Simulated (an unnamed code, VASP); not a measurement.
## AlCo3 in VASP and in the unnamed code

File INCAR:

```
  PREC = Accurate
  ENCUT = 520
  EDIFF = 1E-6
  ISMEAR = -1
  SIGMA = 0.05
  LREAL = False
  LASPH = True
  NELM = 150
  ALGO = Fast
  ISIF = 2
  LWAVE = False
  LCHARG = False
  ISPIN = 2
  MAGMOM = 2 2 2 0
  LORBIT = 11
  LMAXMIX = 4
  GGA = PS
  NBANDS = 27
```

Contents of KPOINTS:

```
regular mesh
0
Gamma
  8 8 8
```

File POSCAR:

```
AlCo3
1.0
    3.5019694002      0.0000000000      0.0000000000
    0.0000000000      3.5019694002      0.0000000000
    0.0000000000      0.0000000000      3.5019694002
Co Al
3 1
Direct
    0.0000000000      0.5000000000      0.5000000000
    0.5000000000      0.0000000000      0.5000000000
    0.5000000000      0.5000000000      0.0000000000
    0.0000000000      0.0000000000      0.0000000000
```

Contents of input.yaml:

```yaml
crystal:
  lattice:
    - [3.5019694002, 0.0, 0.0]
    - [0.0, 3.5019694002, 0.0]
    - [0.0, 0.0, 3.5019694002]
  atoms:
    - { symbol: Co, position: [0.0, 0.5, 0.5], spin: 2.0 }
    - { symbol: Co, position: [0.5, 0.0, 0.5], spin: 2.0 }
    - { symbol: Co, position: [0.5, 0.5, 0.0], spin: 2.0 }
    - { symbol: Al, position: [0.0, 0.0, 0.0] }
kpoints:
  mp_grid: { grid: [8, 8, 8] }
scf:
  occupations: { method: fermi_dirac, width: 0.05 }
hamiltonian:
  xc: pbesol
  pseudopotentials: { kind: all_electron, lapw: { basis_error: 0.001 } }
magnetization:
  spin_polarized: true
output:
  forces: true
  stress: true
  eigenvalues: true
```

Change from the starting cell: volume scaled by 0.94.

Alike in both runs: task single point; functional PBEsol; k mesh 8 × 8 × 8; occupations fermi-dirac, width 0.05 eV; collinear spin.

```csv
,VASP,unnamed code
version,VASP 6.6.1,unnamed code
potentials or method,"VASP PAW PBE potentials, release 64 (Co, Al), cutoff 520 eV","all-electron LAPW, scalar-relativistic"
```

|  | VASP | unnamed code | unnamed code less VASP |
| --- | --- | --- | --- |
| gap on the k mesh at the Fermi level (eV) | none | none | - |
| pressure (GPa) | 4.6 | 4.9 | +0.33 |
| net moment per atom (μB) | 0.93 | 0.93 | +0.007 |
| size of the moment on the site where the two differ most (μB) | 0.04 | 0.07 | +0.032 |

VASP's potentials were made for PBE, not for PBEsol. Site moments also hang on the region over which each program counts them. A gap of «none» marks a metal or a gap that the smearing closes. The unnamed code ran all-electron here, and VASP with PAW potentials.

Run times:

|  | VASP | unnamed code |
| --- | --- | --- |
| wall time | not given | 19 s |
| run on | 1 core | 4 threads |
| processor | AMD EPYC 7R43 (Zen 3) | Arm Neoverse V1 |
| launch command | `mpirun -np 1 vasp_std > vasp.out` | `dft run input.yaml --threads 4 --pin off --max-ram 12288MiB --backend cpu --events-out ev --progress --plain --runs-dir out` |

Each run was timed once on a host shared with other jobs, which can slow it. A time includes anything else that the run computed. The unnamed code was a development build.
